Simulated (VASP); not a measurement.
Input of a VASP 6.6.1 run:

Contents of INCAR:

```
SYSTEM = PtS2
PREC     = Accurate       ! precision mode
ENCUT    = 450            ! plane-wave cutoff, eV
EDIFF    = 1E-7           ! SCF threshold, eV
ISMEAR   = 0              ! smearing method
SIGMA    = 0.05           ! smearing width, eV
LREAL    = .FALSE.        ! projectors in reciprocal space
LASPH    = .TRUE.         ! aspherical terms in the spheres
NELM     = 120            ! most SCF steps
ALGO     = Normal         ! electronic algorithm
ISIF     = 2              ! what is computed and relaxed
LWAVE    = .FALSE.        ! write WAVECAR
LCHARG   = .FALSE.        ! write CHGCAR
LDIPOL   = .TRUE.       
IDIPOL   = 3            
DIPOL    = 0.5 0.5 0.380
GGA      = PE             ! functional
IVDW     = 12             ! dispersion correction
IBRION   = 2              ! ionic algorithm
NSW      = 40             ! ionic steps
EDIFFG   = -0.003         ! ionic threshold
GGA_COMPAT= .FALSE.      
NELMIN   = 4            
NELMDL   = -8
```

File KPOINTS:

```
regular mesh
0
G
  9 9 1
  0 0 0
```

POSCAR

```
PtS2
1.0
    3.5415277692      0.0000000000      0.0000000000
   -1.7707638846      3.0670530163      0.0000000000
    0.0000000000      0.0000000000     22.4670602589
S Pt
4 2
Selective dynamics
Direct
    0.6666666667      0.3333333333      0.2002932270  F F F
    0.3333333333      0.6666666667      0.3106171518  F F T
    1.0000000000      1.0000000000      0.4484872168  F F T
    0.6666666667      1.3333333333      0.5588144101  F F T
    0.0000000000      0.0000000000      0.2556512594  F F T
    0.3333333333      0.6666666667      0.5034568778  F F T
```

Potentials or basis: VASP PAW PBE potentials, release 64 (S, Pt).

Run with:

```console
$ cat potpaw_PBE.64/S/POTCAR potpaw_PBE.64/Pt/POTCAR > POTCAR
$ mpirun -np 1 vasp_std > vasp.out
```

Q: Predict the energy gained by relaxing.

A: 1.7 meV/atom.

Q: Predict the band gap on the k mesh.

A: 1.25 eV (least direct gap 1.47 eV).

Q: Estimate the dispersion energy per atom.

A: -0.334 eV.

Step by step:
| step | energy change (eV) | largest force on free atoms (eV/Å) | pressure (GPa) |
| --- | --- | --- | --- |
| 1 | 0.0000 | 0.0438 | -0.28 |
| 2 | -0.0002 | 0.0370 | -0.29 |
| 3 | -0.0003 | 0.0734 | -0.31 |
| 4 | -0.0004 | 0.0687 | -0.31 |
| 5 | -0.0007 | 0.0535 | -0.33 |
| 6 | -0.0011 | 0.0529 | -0.38 |
| 7 | -0.0010 | 0.1102 | -0.46 |
| 8 | -0.0012 | 0.0741 | -0.41 |
| 9 | -0.0015 | 0.0612 | -0.41 |
| 10 | -0.0022 | 0.1031 | -0.39 |
| 11 | -0.0024 | 0.2327 | -0.36 |
| 12 | -0.0025 | 0.1841 | -0.37 |
| 13 | -0.0026 | 0.1828 | -0.37 |
| 14 | -0.0030 | 0.1791 | -0.36 |
| 15 | -0.0037 | 0.1711 | -0.35 |
| 16 | -0.0051 | 0.1555 | -0.33 |
| 17 | -0.0074 | 0.1239 | -0.29 |
| 18 | -0.0096 | 0.0619 | -0.20 |
| 19 | -0.0097 | 0.0515 | -0.18 |
| 20 | -0.0099 | 0.0282 | -0.13 |
| 21 | -0.0099 | 0.0300 | -0.13 |
| 22 | -0.0099 | 0.0106 | -0.10 |
| 23 | -0.0099 | 0.0120 | -0.10 |
| 24 | -0.0100 | 0.0059 | -0.09 |
| 25 | -0.0100 | 0.0042 | -0.09 |
| 26 | -0.0100 | 0.0037 | -0.09 |
| 27 | -0.0100 | 0.0007 | -0.09 |

Caveat: the cell differs from its parent crystal (layers slid over each other); spin-orbit coupling is left out, which moves the levels of the heavy elements.

Run time: a run of the PBE+D3(BJ) relaxation behind this (6 atoms in its input) took 10 min on one MPI rank of AMD EPYC 9R45 (Zen 5). The host was shared, so the time is rough.
